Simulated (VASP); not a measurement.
# Al4Cl in VASP: a series of runs

Al4Cl is run at these levels: PBE; tasks: relaxation of cell and atoms, single point.

Everything below comes from runs of VASP 6.6.1. Logs are shortened: lines on timing, memory, paths and dates and some standing lists are left out, and cuts for length are marked.

**1. The cell of the first run**

It takes space group Im-3m (No. 229, cubic). The conventional cell has a = 6.224 Å, b = 6.224 Å, c = 6.224 Å, α = 90.00°, β = 90.00°, γ = 90.00°. Al (site symmetry -3m) has 2 Cl at 2.70 Å and 6 Al at 3.11 Å within 3.6 Å. Within 3.6 Å of Cl (site symmetry m-3m) lie 8 Al at 2.70 Å.

The cell was generated, and may not be a known phase.

**2. Relaxation of cell and atoms, PBE**

Contents of INCAR:

```
ALGO     = Normal         # electronic algorithm
EDIFF    = 1E-7           # SCF threshold, eV
EDIFFG   = -0.01          # ionic threshold
ENCUT    = 500            # plane-wave cutoff, eV
GGA      = PE             # functional
GGA_COMPAT= False        
IBRION   = 2              # ionic algorithm
ISIF     = 3              # what is computed and relaxed
ISMEAR   = 0              # smearing method
LASPH    = True           # aspherical terms in the spheres
LCHARG   = False          # write CHGCAR
LREAL    = False          # projectors in reciprocal space
LWAVE    = False          # write WAVECAR
NELM     = 120            # most SCF steps
NELMIN   = 4            
NSW      = 100            # ionic steps
PREC     = Accurate       # precision mode
SIGMA    = 0.1            # smearing width, eV
```

Contents of KPOINTS:

```
k-points
0
Gamma
  8 8 8
```

Contents of POSCAR:

```
Al4Cl
1.0
   -3.1119320654      3.1119320654      3.1119320654
    3.1119320654     -3.1119320654      3.1119320654
    3.1119320654      3.1119320654     -3.1119320654
Al Cl
4 1
Direct
    0.0000000000      0.5000000000      0.0000000000
    0.5000000000      0.5000000000      0.5000000000
    0.0000000000      0.0000000000      0.5000000000
    0.5000000000      0.0000000000      0.0000000000
    0.0000000000      0.0000000000      0.0000000000
```

Potentials or basis: VASP PAW PBE potentials, release 64 (Al, Cl).

On the command line:

```console
$ cat potpaw_PBE.64/Al/POTCAR potpaw_PBE.64/Cl/POTCAR > POTCAR
$ mpirun -np 1 vasp_std > vasp.out
```

OUTCAR:

```text
EDIFF = 1E-7
   EDIFFG = -0.01
   ENCUT = 500
   GGA = PE
   IBRION = 2
   ISIF = 3
   ISMEAR = 0
   LASPH = True
   LREAL = False
   NELM = 120
   NELMIN = 4
   NSW = 100
   PREC = Accurate

 ion  position               nearest neighbor table
   1  0.000  0.500  0.000-   5 2.70   5 2.70   4 3.11   2 3.11   3 3.11   3 3.11   2 3.11   4 3.11

   2  0.500  0.500  0.500-   5 2.70   5 2.70   4 3.11   1 3.11   4 3.11   1 3.11   3 3.11   3 3.11

   3  0.000  0.000  0.500-   5 2.70   5 2.70   4 3.11   1 3.11   2 3.11   1 3.11   4 3.11   2 3.11

   4  0.500  0.000  0.000-   5 2.70   5 2.70   3 3.11   1 3.11   2 3.11   2 3.11   3 3.11   1 3.11

   5  0.000  0.000  0.000-   1 2.70   2 2.70   3 2.70   4 2.70   3 2.70   1 2.70   4 2.70   2 2.70

  LATTYP: Found a body centered cubic cell.
 ALAT       =     6.2238641308

  Lattice vectors:

 A1 = (  -3.1119320654,   3.1119320654,   3.1119320654)
 A2 = (   3.1119320654,  -3.1119320654,   3.1119320654)
 A3 = (   3.1119320654,   3.1119320654,  -3.1119320654)

Analysis of symmetry for initial positions (statically):
=====================================================================
 Subroutine PRICEL returns:
 Original cell was already a primitive cell.

 Routine SETGRP: Setting up the symmetry group for a
 body centered cubic supercell.

 Subroutine GETGRP returns: Found 48 space group operations
 (whereof 48 operations were pure point group operations)
 out of a pool of 48 trial point group operations.

The static configuration has the point symmetry O_h .

Analysis of symmetry for dynamics (positions and initial velocities):
=====================================================================
 Subroutine PRICEL returns:
 Original cell was already a primitive cell.

 Routine SETGRP: Setting up the symmetry group for a
 body centered cubic supercell.

 Subroutine GETGRP returns: Found 48 space group operations
 (whereof 48 operations were pure point group operations)
 out of a pool of 48 trial point group operations.

The dynamic configuration has the point symmetry O_h .

 Subroutine INISYM returns: Found 48 space group operations
 (whereof 48 operations are pure point group operations),
 and found     1 'primitive' translations

----------------------------------------------------------------------------------------

                                     Primitive cell

  volume of cell :     120.5453

  direct lattice vectors                    reciprocal lattice vectors
    -3.111932065  3.111932065  3.111932065     0.000000000  0.160671888  0.160671888
     3.111932065 -3.111932065  3.111932065     0.160671888  0.000000000  0.160671888
     3.111932065  3.111932065 -3.111932065     0.160671888  0.160671888  0.000000000

  length of vectors
     5.390024447  5.390024447  5.390024447     0.227224363  0.227224363  0.227224363

  position of ions in fractional coordinates (direct lattice)
     0.000000000  0.500000000  0.000000000
     0.500000000  0.500000000  0.500000000
     0.000000000  0.000000000  0.500000000
     0.500000000  0.000000000  0.000000000
     0.000000000  0.000000000  0.000000000

  ion indices of the primitive-cell ions
   primitive index   ion index
                 1           1
                 2           2
                 3           3
                 4           4
                 5           5

----------------------------------------------------------------------------------------

 KPOINTS: k-points

Automatic generation of k-mesh.
 Grid dimensions read from file:
 generate k-points for:    8    8    8

 Generating k-lattice:

  Cartesian coordinates                     Fractional coordinates (reciprocal lattice)
     0.000000000  0.020083986  0.020083986     0.125000000  0.000000000  0.000000000
     0.020083986  0.000000000  0.020083986     0.000000000  0.125000000  0.000000000
     0.020083986  0.020083986  0.000000000     0.000000000  0.000000000  0.125000000

  Length of vectors
     0.028403045  0.028403045  0.028403045

  Shift w.r.t. Gamma in fractional coordinates (k-lattice)
     0.000000000  0.000000000  0.000000000

 Subroutine IBZKPT returns following result:
 ===========================================

 Found     29 irreducible k-points:
[... 38 lines left out ...]
   ISTART =      0    job   : 0-new  1-cont  2-samecut
   ICHARG =      2    charge: 1-file 2-atom 10-const
   ISPIN  =      1    spin polarized calculation?
   LNONCOLLINEAR =      F non collinear calculations
   LSORBIT =      F    spin-orbit coupling
   LASPH  =      T    aspherical Exc in radial PAW
   ENCUT  =  500.0 eV  36.75 Ry    6.06 a.u.   9.83  9.83  9.83*2*pi/ulx,y,z
   NELM   =    120;   NELMIN=  4; NELMDL= -5     # of ELM steps
   EDIFF  = 0.1E-06   stopping-criterion for ELM
   LREAL  =      F    real-space projection
   EDIFFG = -.1E-01   stopping-criterion for IOM
   NSW    =    100    number of steps for IOM
   IBRION =      2    ionic relax: 0-MD 1-quasi-New 2-CG
   NFREE  =      1    steps in history (QN), initial steepest desc. (CG)
   ISIF   =      3    stress and relaxation
   ISYM   =      2    0-nonsym 1-usesym 2-fastsym
   POTIM  = 0.5000    time-step for ionic-motion
   TEBEG  =    0.0;   TEEND  =   0.0 temperature during run
   PSTRESS=    0.0 pullay stress
   NELECT =      19.0000    total number of electrons
   NUPDOWN=      -1.0000    fix difference up-down
   EMIN   =  10.00;   EMAX   =-10.00  energy-range for DOS
   EFERMI =   0.00;   METHOD = LEGACY
   ISMEAR =     0;   SIGMA  =   0.10  broadening in eV -4-tet -1-fermi 0-gaus
   EFERMI_NEDOS =   21; number of points for ismear=-14 and -15
   IALGO  =     38    algorithm
   IMIX   =      4    mixing-type and parameters
     AMIX     =   0.40;   BMIX     =  1.00
     AMIX_MAG =   1.60;   BMIX_MAG =  1.00
  volume/ion in A,a.u.               =      24.11       162.70
  Fermi-wavevector in a.u.,A,eV,Ry     =   0.884320  1.671122 10.640044  0.782021
  Thomas-Fermi vector in A             =   2.005204
   LORBIT       =      0    0 simple, 1 ext, 2 COOP (PROOUT), +10 PAW based schemes
   GGA     = PE    functional components
   LHFCALC =     F    Hartree Fock is set to
   AEXX    =    0.0000 exact exchange contribution
   IVDW    =     0    specifies the selected vdW correction
   LEPSILON=     F    determine dielectric tensor
   LRPA    =     F    only Hartree local field effects (RPA)
 conjugate gradient relaxation of ions
 non-spin polarized calculation
 Gauss-broadening in eV      SIGMA  =   0.10
  energy-cutoff  :      500.00
  volume of cell :      120.55
 maximum number of plane-waves:      3080
   NGX = 19   NGY = 19   NGZ = 19

--------------------------------------- Ionic step        1  -------------------------------------------

 number of electron      18.9999998 magnetization

 Free energy of the ion-electron system (eV)
  ---------------------------------------------------
  ext. energy  EPLUGINS =         0.00000000
  ---------------------------------------------------
  free energy    TOTEN  =       -14.01627559 eV

  energy without entropy =      -14.00020962  energy(sigma->0) =      -14.00824261

------------------------ aborting loop because EDIFF is reached ----------------------------------------

  FORCE on cell =-STRESS in cart. coord.  units (eV):
  Direction    XX          YY          ZZ          XY          YZ          ZX
  --------------------------------------------------------------------------------------
  -------------------------------------------------------------------------------------
  Total        0.1036477      0.1036477      0.1036477      0.0000000      0.0000000      0.0000000
  in kB        1.3775893      1.3775893      1.3775893      0.0000000      0.0000000      0.0000000
  external PRESSURE =       1.3775893 kB  Pullay stress =       0.0000000 kB

 VOLUME and BASIS-vectors are now :
 -----------------------------------------------------------------------------
  energy-cutoff  :      500.00
  volume of cell :      120.55
      direct lattice vectors                 reciprocal lattice vectors
    -3.111932065  3.111932065  3.111932065     0.000000000  0.160671888  0.160671888
     3.111932065 -3.111932065  3.111932065     0.160671888  0.000000000  0.160671888
     3.111932065  3.111932065 -3.111932065     0.160671888  0.160671888  0.000000000

 POSITION                                       TOTAL-FORCE (eV/Angst)
 -----------------------------------------------------------------------------------
      1.55597     -1.55597      1.55597         0.000000      0.000000      0.000000
      1.55597      1.55597      1.55597        -0.000000     -0.000000     -0.000000
      1.55597      1.55597     -1.55597        -0.000000      0.000000      0.000000
     -1.55597      1.55597      1.55597         0.000000      0.000000     -0.000000
      0.00000      0.00000      0.00000         0.000000     -0.000000      0.000000
 -----------------------------------------------------------------------------------
    total drift:                               -0.000000      0.000000      0.000000

  FREE ENERGIE OF THE ION-ELECTRON SYSTEM (eV)
  ---------------------------------------------------
  free  energy   TOTEN  =       -14.0162755920 eV

  energy  without entropy=      -14.0002096249  energy(sigma->0) =      -14.00824261

--------------------------------------- Ionic step        2  -------------------------------------------

 number of electron      18.9999998 magnetization

 Free energy of the ion-electron system (eV)
  ---------------------------------------------------
  ext. energy  EPLUGINS =         0.00000000
  ---------------------------------------------------
  free energy    TOTEN  =       -14.01648897 eV

  energy without entropy =      -14.00043814  energy(sigma->0) =      -14.00846355

 E-fermi :   4.6764     XC(G=0):  -8.7716

 val. band max:        4.6153627599   @ k =   0.5000   0.5000   0.3750
 cond. band min:       4.6865787610   @ k =   0.2500   0.1250   0.1250
 fundamental gap:      0.0712160011
 Fermi energy:         4.6764493213

 k-point     1 :       0.0000    0.0000    0.0000
  band No.  band energies     occupation
      1     -13.5866      2.00000
      2      -2.6316      2.00000
      3      -2.6316      2.00000
      4      -2.6316      2.00000
      5      -2.3319      2.00000
      6       2.0931      2.00000
      7       2.0931      2.00000
      8       2.0931      2.00000
      9       3.9169      2.00000
     10       3.9169      2.00000
     11       3.9169      2.00000
     12       6.5701      0.00000
     13       6.5701      0.00000
[... 354 lines left out ...]
  band No.  band energies     occupation
      1     -13.5388      2.00000
      2      -3.5617      2.00000
      3      -3.1847      2.00000
      4      -3.1236      2.00000
      5       0.2436      2.00000
      6       1.5268      2.00000
      7       1.7248      2.00000
      8       2.2511      2.00000
      9       3.2463      2.00000
     10       3.6398      2.00000
     11       5.4949      0.00000
     12       5.8470      0.00000
     13       6.4901      0.00000

 [... further k-points ...]
[... 5 lines left out ...]
  --------------------------------------------------------------------------------------
  -------------------------------------------------------------------------------------
  Total        0.0374691      0.0374691      0.0374691     -0.0000000      0.0000000      0.0000000
  in kB        0.4965135      0.4965135      0.4965135     -0.0000000      0.0000000      0.0000000
  external PRESSURE =       0.4965135 kB  Pullay stress =       0.0000000 kB

 VOLUME and BASIS-vectors are now :
 -----------------------------------------------------------------------------
  energy-cutoff  :      500.00
  volume of cell :      120.91
      direct lattice vectors                 reciprocal lattice vectors
    -3.115044146  3.115044146  3.115044146     0.000000000  0.160511369  0.160511369
     3.115044146 -3.115044146  3.115044146     0.160511369  0.000000000  0.160511369
     3.115044146  3.115044146 -3.115044146     0.160511369  0.160511369  0.000000000

 POSITION                                       TOTAL-FORCE (eV/Angst)
 -----------------------------------------------------------------------------------
      1.55752     -1.55752      1.55752         0.000000      0.000000      0.000000
      1.55752      1.55752      1.55752        -0.000000      0.000000     -0.000000
      1.55752      1.55752     -1.55752         0.000000     -0.000000      0.000000
      1.55752     -1.55752      4.67257        -0.000000     -0.000000     -0.000000
      0.00000     -0.00000      0.00000        -0.000000     -0.000000     -0.000000
 -----------------------------------------------------------------------------------
    total drift:                                0.000000     -0.000000      0.000000

  FREE ENERGIE OF THE ION-ELECTRON SYSTEM (eV)
  ---------------------------------------------------
  free  energy   TOTEN  =       -14.0164889656 eV

  energy  without entropy=      -14.0004381429  energy(sigma->0) =      -14.00846355

 reached required accuracy - stopping structural energy minimisation
```

It took 93 s on 1 thread of Intel Xeon 8481C, shared host; peak memory 0.25 GiB.

Results:

```yaml
Free_energy: -14.0165 eV
Relaxed_volume: 24.18 Å³/atom
Relaxed_cell: a = 5.395 Å, b = 5.395 Å, c = 5.395 Å, α = 109.47°, β = 109.47°, γ = 109.47°
Space_group_after_relaxing_to_0.1_Å: Im-3m (No. 229)
Energy_gained_by_relaxing: 0.0 meV/atom
Ionic_steps: 2
Pressure_after_relaxing: 0.0 GPa
Band_gap_on_the_k_mesh: zero (an odd number of electrons rules out a gap without spin polarisation)
```

Step by step:
| step | energy change (eV) | largest force (eV/Å) | pressure (GPa) | volume (Å³) |
| --- | --- | --- | --- | --- |
| 1 | 0.0000 | 0.0000 | 0.14 | 120.55 |
| 2 | -0.0002 | 0.0000 | 0.05 | 120.91 |

Final structure:
```
CELL_PARAMETERS angstrom
-3.11504 3.11504 3.11504
3.11504 -3.11504 3.11504
3.11504 3.11504 -3.11504
ATOMIC_POSITIONS crystal
Al 0.00000 0.50000 0.00000
Al 0.50000 0.50000 0.50000
Al 0.00000 0.00000 0.50000
Al 0.50000 0.00000 0.00000
Cl 0.00000 0.00000 0.00000
```

(Continued in part 2 of 2.)

The gap in the log of VASP goes by the Fermi energy; the results here count the filled bands.